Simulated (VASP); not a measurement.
# Si2W (I4/mmm) in VASP: notebook

Runs on Si2W. Level: PBEsol. Tasks: single point.

Everything below comes from runs of VASP 6.6.1. Logs are shortened: lines on timing, memory, paths and dates and some standing lists are left out, and cuts for length are marked.

## Step 1: The cell of the first run

Symmetry: I4/mmm, No. 139, tetragonal system. The conventional cell has a = 3.201 Å, b = 3.201 Å, c = 7.854 Å, α = 90.00°, β = 90.00°, γ = 90.00°. Within 3.4 Å of Si (site symmetry 4mm) lie 9 Si at 2.61 to 3.20 Å and 5 W at 2.62 Å. W (site symmetry 4/mmm) has 10 Si at 2.62 Å and 4 W at 3.20 Å within 3.4 Å.

## Step 2: Single point, PBEsol (13.41 Å³/atom)

File INCAR:

```
SYSTEM = Si2W
  PREC = Accurate
  ENCUT = 520
  EDIFF = 1E-6
  ISMEAR = -1
  SIGMA = 0.03
  LREAL = .False.
  LASPH = .True.
  NELM = 80
  ALGO = Normal
  ISIF = 2
  LWAVE = .False.
  LCHARG = .False.
  GGA = PS
  NBANDS = 18
```

File KPOINTS:

```
Automatic mesh
0
Gamma
  18 18 18
  0 0 0
```

File POSCAR:

```
Si2W
1.0
   -1.6006287224      1.6006287224      3.9268226440
    1.6006287224     -1.6006287224      3.9268226440
    1.6006287224      1.6006287224     -3.9268226440
Si W
2 1
Direct
    0.3330000000      0.3330000000      0.0000000000
    0.6670000000      0.6670000000      0.0000000000
    0.0000000000      0.0000000000      0.0000000000
```

Potentials or basis: VASP PAW PBE potentials, release 64 (Si, W_sv).

Command:

```console
$ cat potpaw_PBE.64/Si/POTCAR potpaw_PBE.64/W_sv/POTCAR > POTCAR
$ mpirun -np 1 vasp_std > vasp.out
```

OUTCAR:

```text
SYSTEM = Si2W
   PREC = Accurate
   ENCUT = 520
   EDIFF = 1E-6
   ISMEAR = -1
   LREAL = .False.
   LASPH = .True.
   NELM = 80
   ISIF = 2
   GGA = PS

 ion  position               nearest neighbor table
   1  0.333  0.333  0.000-   2 2.61   2 2.61   2 2.61   2 2.61   3 2.62   3 2.62   3 2.62   3 2.62
                             3 2.62   2 2.62
   2  0.667  0.667  0.000-   1 2.61   1 2.61   1 2.61   1 2.61   3 2.62   3 2.62   3 2.62   3 2.62
                             3 2.62   1 2.62
   3  0.000  0.000  0.000-   1 2.62   2 2.62   2 2.62   1 2.62   2 2.62   1 2.62   2 2.62   1 2.62
                             1 2.62   2 2.62

  LATTYP: Found a body centered tetragonal cell.
 ALAT       =     3.2012574448
 C/A-ratio  =     2.4533001245

  Lattice vectors:

 A1 = (  -1.6006287224,   1.6006287224,   3.9268226440)
 A2 = (   1.6006287224,  -1.6006287224,   3.9268226440)
 A3 = (   1.6006287224,   1.6006287224,  -3.9268226440)

Analysis of symmetry for initial positions (statically):
=====================================================================
 Subroutine PRICEL returns:
 Original cell was already a primitive cell.

 Routine SETGRP: Setting up the symmetry group for a
 body centered tetragonal supercell.

 Subroutine GETGRP returns: Found 16 space group operations
 (whereof 16 operations were pure point group operations)
 out of a pool of 16 trial point group operations.

The static configuration has the point symmetry D_4h.

Analysis of symmetry for dynamics (positions and initial velocities):
=====================================================================
 Subroutine PRICEL returns:
 Original cell was already a primitive cell.

 Routine SETGRP: Setting up the symmetry group for a
 body centered tetragonal supercell.

 Subroutine GETGRP returns: Found 16 space group operations
 (whereof 16 operations were pure point group operations)
 out of a pool of 16 trial point group operations.

The dynamic configuration has the point symmetry D_4h.

 Subroutine INISYM returns: Found 16 space group operations
 (whereof 16 operations are pure point group operations),
 and found     1 'primitive' translations

----------------------------------------------------------------------------------------

                                     Primitive cell

  volume of cell :      40.2423

  direct lattice vectors                    reciprocal lattice vectors
    -1.600628722  1.600628722  3.926822644     0.000000000  0.312377251  0.127329407
     1.600628722 -1.600628722  3.926822644     0.312377251  0.000000000  0.127329407
     1.600628722  1.600628722 -3.926822644     0.312377251  0.312377251  0.000000000

  length of vectors
     4.532544615  4.532544615  4.532544615     0.337331180  0.337331180  0.441768145

  position of ions in fractional coordinates (direct lattice)
     0.333000000  0.333000000  0.000000000
     0.667000000  0.667000000  0.000000000
     0.000000000  0.000000000  0.000000000

  ion indices of the primitive-cell ions
   primitive index   ion index
                 1           1
                 2           2
                 3           3

----------------------------------------------------------------------------------------

 KPOINTS: Automatic mesh

Automatic generation of k-mesh.
 Grid dimensions read from file:
 generate k-points for:   18   18   18

 Generating k-lattice:

  Cartesian coordinates                     Fractional coordinates (reciprocal lattice)
     0.000000000  0.017354292  0.007073856     0.055555556  0.000000000 -0.000000000
     0.017354292  0.000000000  0.007073856     0.000000000  0.055555556 -0.000000000
     0.017354292  0.017354292  0.000000000     0.000000000  0.000000000  0.055555556

  Length of vectors
     0.018740621  0.018740621  0.024542675

  Shift w.r.t. Gamma in fractional coordinates (k-lattice)
     0.000000000  0.000000000  0.000000000

 Subroutine IBZKPT returns following result:
 ===========================================

 Found    480 irreducible k-points:

 Following reciprocal coordinates:
            Coordinates               Weight
  0.000000  0.000000  0.000000      1.000000
  0.055556  0.000000  0.000000      8.000000
  0.111111  0.000000  0.000000      8.000000
  0.166667  0.000000  0.000000      8.000000
  0.222222  0.000000 -0.000000      8.000000
  0.277778  0.000000 -0.000000      8.000000
[... 16 lines left out ...]
 -0.277778  0.055556  0.000000     16.000000
 -0.222222  0.055556  0.000000     16.000000
 [... further k-points ...]
   k-points           NKPTS =    480   k-points in BZ     NKDIM =    480   number of bands    NBANDS=     18
   number of dos      NEDOS =    301   number of ions     NIONS =      3
   total plane-waves  NPLWV =  46656
   dimension x,y,z NGX =    36 NGY =   36 NGZ =   36
   dimension x,y,z NGXF=    72 NGYF=   72 NGZF=   72
   ions per type =               2   1
   NGX,Y,Z   is equivalent  to a cutoff of  13.20, 13.20, 13.20 a.u.
   NGXF,Y,Z  is equivalent  to a cutoff of  26.41, 26.41, 26.41 a.u.
 SYSTEM =  Si2W
   PREC   = accura    normal or accurate (medium, high low for compatibility)
   ISTART =      0    job   : 0-new  1-cont  2-samecut
   ICHARG =      2    charge: 1-file 2-atom 10-const
   ISPIN  =      1    spin polarized calculation?
   LNONCOLLINEAR =      F non collinear calculations
   LSORBIT =      F    spin-orbit coupling
   LASPH  =      T    aspherical Exc in radial PAW
   ENCUT  =  520.0 eV  38.22 Ry    6.18 a.u.   8.43  8.43  8.43*2*pi/ulx,y,z
   NELM   =     80;   NELMIN=  2; NELMDL= -5     # of ELM steps
   EDIFF  = 0.1E-05   stopping-criterion for ELM
   LREAL  =      F    real-space projection
   EDIFFG = 0.1E-04   stopping-criterion for IOM
   NSW    =      0    number of steps for IOM
   IBRION =     -1    ionic relax: 0-MD 1-quasi-New 2-CG
   NFREE  =      0    steps in history (QN), initial steepest desc. (CG)
   ISIF   =      2    stress and relaxation
   ISYM   =      2    0-nonsym 1-usesym 2-fastsym
   POTIM  = 0.5000    time-step for ionic-motion
   TEBEG  =    0.0;   TEEND  =   0.0 temperature during run
   PSTRESS=    0.0 pullay stress
   NELECT =      22.0000    total number of electrons
   NUPDOWN=      -1.0000    fix difference up-down
   EMIN   =  10.00;   EMAX   =-10.00  energy-range for DOS
   EFERMI =   0.00;   METHOD = LEGACY
   ISMEAR =    -1;   SIGMA  =   0.03  broadening in eV -4-tet -1-fermi 0-gaus
   EFERMI_NEDOS =   21; number of points for ismear=-14 and -15
   IALGO  =     38    algorithm
   IMIX   =      4    mixing-type and parameters
     AMIX     =   0.40;   BMIX     =  1.00
     AMIX_MAG =   1.60;   BMIX_MAG =  1.00
  volume/ion in A,a.u.               =      13.41        90.52
  Fermi-wavevector in a.u.,A,eV,Ry     =   1.338613  2.529611 24.380056  1.791884
  Thomas-Fermi vector in A             =   2.467069
   LORBIT       =      0    0 simple, 1 ext, 2 COOP (PROOUT), +10 PAW based schemes
   GGA     = PS    functional components
   LHFCALC =     F    Hartree Fock is set to
   AEXX    =    0.0000 exact exchange contribution
   IVDW    =     0    specifies the selected vdW correction
   LEPSILON=     F    determine dielectric tensor
   LRPA    =     F    only Hartree local field effects (RPA)
 non-spin polarized calculation
  energy-cutoff  :      520.00
  volume of cell :       40.24
 maximum number of plane-waves:      1108
 NGX is ok and might be reduce to    36

 number of electron      21.9999999 magnetization

 Free energy of the ion-electron system (eV)
  ---------------------------------------------------
  ext. energy  EPLUGINS =         0.00000000
  ---------------------------------------------------
  free energy    TOTEN  =       -26.63614107 eV

  energy without entropy =      -26.63547576  energy(sigma->0) =      -26.63580841

 E-fermi :  11.9414     XC(G=0): -12.6309

 val. band max:       11.8983199575   @ k =  -0.1667  -0.2778   0.1667
 cond. band min:      11.9756713032   @ k =  -0.4444   0.5000   0.2778
 fundamental gap:      0.0773513457
 Fermi energy:        11.9413550954

 k-point     1 :       0.0000    0.0000    0.0000
  band No.  band energies     occupation
      1     -61.8630      2.00000
      2     -26.1469      2.00000
      3     -26.0954      2.00000
      4     -26.0954      2.00000
      5      -2.1960      2.00000
      6       5.0652      2.00000
[... 10 lines left out ...]
     17      17.5817      0.00000
     18      17.5817      0.00000

 k-point     2 :       0.0556    0.0000    0.0000
  band No.  band energies     occupation
      1     -61.8628      2.00000
      2     -26.1464      2.00000
      3     -26.1024      2.00000
      4     -26.0948      2.00000
      5      -2.1366      2.00000
      6       5.0716      2.00000
[... 10 lines left out ...]
     17      17.5915      0.00000
     18      17.8123      0.00000

 k-point     3 :       0.1111    0.0000    0.0000
  band No.  band energies     occupation
      1     -61.8621      2.00000
      2     -26.1449      2.00000
      3     -26.1224      2.00000
      4     -26.0930      2.00000
      5      -1.9598      2.00000
      6       5.0812      2.00000
[... 10 lines left out ...]
     17      17.6747      0.00000
     18      18.3748      0.00000

 k-point     4 :       0.1667    0.0000    0.0000
  band No.  band energies     occupation
      1     -61.8610      2.00000
      2     -26.1531      2.00000
      3     -26.1424      2.00000
      4     -26.0902      2.00000
      5      -1.6695      2.00000
      6       5.0584      2.00000
[... 375 lines left out ...]
      4     -26.0864      2.00000
      5      -0.2317      2.00000
      6       4.2087      2.00000
[... 10 lines left out ...]
     17      19.2335      0.00000
     18      20.2532      0.00000

 k-point    23 :      -0.2778    0.0556    0.0000
  band No.  band energies     occupation
      1     -61.8581      2.00000
      2     -26.2287      2.00000
      3     -26.1351      2.00000
      4     -26.0898      2.00000
      5      -0.8019      2.00000
      6       4.8043      2.00000
[... 10 lines left out ...]
     17      19.0436      0.00000
     18      20.0067      0.00000

 k-point    24 :      -0.2222    0.0556    0.0000
  band No.  band energies     occupation
      1     -61.8595      2.00000
      2     -26.1894      2.00000
      3     -26.1383      2.00000
      4     -26.0935      2.00000
      5      -1.2826      2.00000
      6       5.1983      2.00000
[... 10 lines left out ...]
     17      18.3377      0.00000
     18      20.1311      0.00000

 [... further k-points ...]

------------------------ aborting loop because EDIFF is reached ----------------------------------------

  FORCE on cell =-STRESS in cart. coord.  units (eV):
  Direction    XX          YY          ZZ          XY          YZ          ZX
  --------------------------------------------------------------------------------------
  -------------------------------------------------------------------------------------
  Total       -0.0327580     -0.0327580     -0.6634115      0.0000000      0.0000000      0.0000000
  in kB       -1.3042040     -1.3042040    -26.4125975      0.0000000      0.0000000      0.0000000
  external PRESSURE =      -9.6736685 kB  Pullay stress =       0.0000000 kB

 VOLUME and BASIS-vectors are now :
 -----------------------------------------------------------------------------
  energy-cutoff  :      520.00
  volume of cell :       40.24
      direct lattice vectors                 reciprocal lattice vectors
    -1.600628722  1.600628722  3.926822644     0.000000000  0.312377251  0.127329407
     1.600628722 -1.600628722  3.926822644     0.312377251  0.000000000  0.127329407
     1.600628722  1.600628722 -3.926822644     0.312377251  0.312377251  0.000000000

 POSITION                                       TOTAL-FORCE (eV/Angst)
 -----------------------------------------------------------------------------------
      0.00000      0.00000      2.61526        -0.000000     -0.000000      0.253741
      0.00000      0.00000      5.23838         0.000000      0.000000     -0.253741
      0.00000      0.00000      0.00000        -0.000000     -0.000000     -0.000000
 -----------------------------------------------------------------------------------
    total drift:                                0.000000      0.000000     -0.000000

  FREE ENERGIE OF THE ION-ELECTRON SYSTEM (eV)
  ---------------------------------------------------
  free  energy   TOTEN  =       -26.6361410651 eV

  energy  without entropy=      -26.6354757559  energy(sigma->0) =      -26.63580841
```

Wall time 12 min (1 thread of Intel Xeon 8259CL, shared host); peak memory 0.47 GiB.

Results:

- Free energy: -26.6361 eV
- Pressure: -1.0 GPa
- Largest force: 0.254 eV/Å
- Band gap on the k mesh: zero (bands 11 and 12 overlap by 1.37 eV)

Forces in eV/Å, atoms in the order of the input:
```
Si   0.000  0.000  0.254
Si   0.000  0.000 -0.254
W    0.000  0.000  0.000
```

Stress tensor (GPa, compression positive):
```
-0.13  0.00  0.00
 0.00 -0.13  0.00
 0.00  0.00 -2.64
```

Caveat: the PAW data sets were made with another functional, which shifts forces and pressure a little; spin-orbit coupling is left out, which moves the levels of the heavy elements.

## Step 3: Single point, PBEsol (zz strain of +1 %)

File INCAR:

```
  ALGO = Normal
  EDIFF = 1E-6
  ENCUT = 520
  GGA = PS
  ISIF = 2
  ISMEAR = -1
  LASPH = T
  LCHARG = T
  LELF = T
  LREAL = F
  LVHAR = T
  LWAVE = F
  NBANDS = 18
  NELM = 100
  PREC = Accurate
  SIGMA = 0.03
```

File KPOINTS:

```
k-points
0
Gamma
  18 18 18
```

File POSCAR:

```
Si2W
1.0
   -1.6060000000      1.6060000000      3.9794000000
    1.6060000000     -1.6060000000      3.9794000000
    1.6060000000      1.6060000000     -3.9794000000
Si W
2 1
Direct
    0.3330000000      0.3330000000      0.0000000000
    0.6670000000      0.6670000000      0.0000000000
    0.0000000000      0.0000000000      0.0000000000
```

Potentials or basis: VASP PAW PBE potentials, release 64 (Si, W_sv).

Command:

```console
$ cat potpaw_PBE.64/Si/POTCAR potpaw_PBE.64/W_sv/POTCAR > POTCAR
$ mpirun -np 1 vasp_std > vasp.out
```

Run time: 13 min. Hardware: 1 thread of Intel Xeon 8259CL, shared host; peak memory 0.47 GiB.

Results (log left out):

| Item | Value |
| --- | --- |
| Free energy | -26.6118 eV |
| Pressure | -5.6 GPa |
| Largest force | 0.293 eV/Å |
| Band gap on the k mesh | zero (bands 11 and 12 overlap by 1.37 eV) |

Forces on the atoms (eV/Å):
```
Si   0.000  0.000  0.293
Si   0.000  0.000 -0.293
W    0.000  0.000  0.000
```

Stress tensor (GPa, compression positive):
```
 -3.28   0.00   0.00
  0.00  -3.28   0.00
  0.00   0.00 -10.11
```

Levels at points of the mesh, in eV from the Fermi level:
```tsv
k point	band 8	band 9	band 10	band 11	band 12	band 13	band 14	band 15
(0.00, 0.00, 0.00)	-3.29	-2.77	-2.77	0.72	2.69	2.89	3.24	3.24
(0.50, 0.00, 0.00)	-4.82	-2.80	-2.62	-0.40	2.71	2.78	3.80	4.14
(0.50, 0.50, 0.00)	-5.54	-4.99	-3.31	-1.67	2.51	2.97	3.07	3.59
(0.50, 0.50, 0.50)	-2.61	-0.78	-0.78	-0.52	-0.52	0.87	4.11	4.64
```

Caveat: the cell differs from its parent crystal (zz strain of +1 %); the stress differs along the axes, from -10 to -3 GPa; the PAW data sets were made with another functional, which shifts forces and pressure a little; spin-orbit coupling is left out, which moves the levels of the heavy elements.

(Continued in part 2 of 2.)

The gap in the log of VASP goes by the Fermi energy; the results here count the filled bands.